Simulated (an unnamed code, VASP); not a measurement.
NiPdO2: VASP and the unnamed code over several settings

```
CELL_PARAMETERS angstrom
1.63597 0.94453 6.17674
-1.63597 0.94453 6.17674
0.00000 -1.88906 6.17674
ATOMIC_POSITIONS crystal
Pd 0.00000 0.00000 0.00000
Ni 0.50000 0.50000 0.50000
O 0.10660 0.10660 0.10660
O 0.89340 0.89340 0.89340
```

Single points on this cell with VASP 6.6.1 and the unnamed code. Each row is one pair of runs. Alike in all rows: k mesh: 7 × 7 × 7; smearing: gaussian, width 0.05 eV; VASP's potentials, cutoff: VASP PAW PBE potentials, release 64 (Pd, Ni, O), 520 eV.

| level | spin | unnamed code's potentials, cutoff | pressure (GPa), VASP | pressure (GPa), the unnamed code | rms of the force components (eV/Å), VASP | rms of the force components (eV/Å), the unnamed code |
| --- | --- | --- | --- | --- | --- | --- |
| r2SCAN+U (Ni d U = 6.0 eV, Pd d U = 6.0 eV) | off | unnamed-code PAW, 500 eV | -27.6 | -24.6 | 0.736 | 0.997 |
| PBEsol | collinear, typed start | unnamed-code PAW, 420 eV | -26.6 | -26.7 | 0.436 | 0.451 |
| r2SCAN+U (Ni d U = 6.0 eV, Pd d U = 6.0 eV) | collinear, typed start | unnamed-code PAW, 500 eV | -15.9 | -12.7 | 0.061 | 0.203 |

Pressure (GPa): the two programs differ by at most 3.23; rms of the force components (eV/Å): the two programs differ by at most 0.2612.

VASP's potentials hold 32 valence electrons a cell and the unnamed code's 48, so a difference there can come from the potentials and not from the codes.

Noted on the unnamed code's runs: the magnetic or orbital state may not be the lowest.

Wall times: PBEsol single point in the unnamed code, 6.8 s on 2 threads; r2SCAN+U single point in the unnamed code (2 runs), 13 s to 20 min each on 2 threads. They ran on AMD EPYC 7R13 or Arm Neoverse V1. The hosts were shared with other jobs. The unnamed code was a development build.
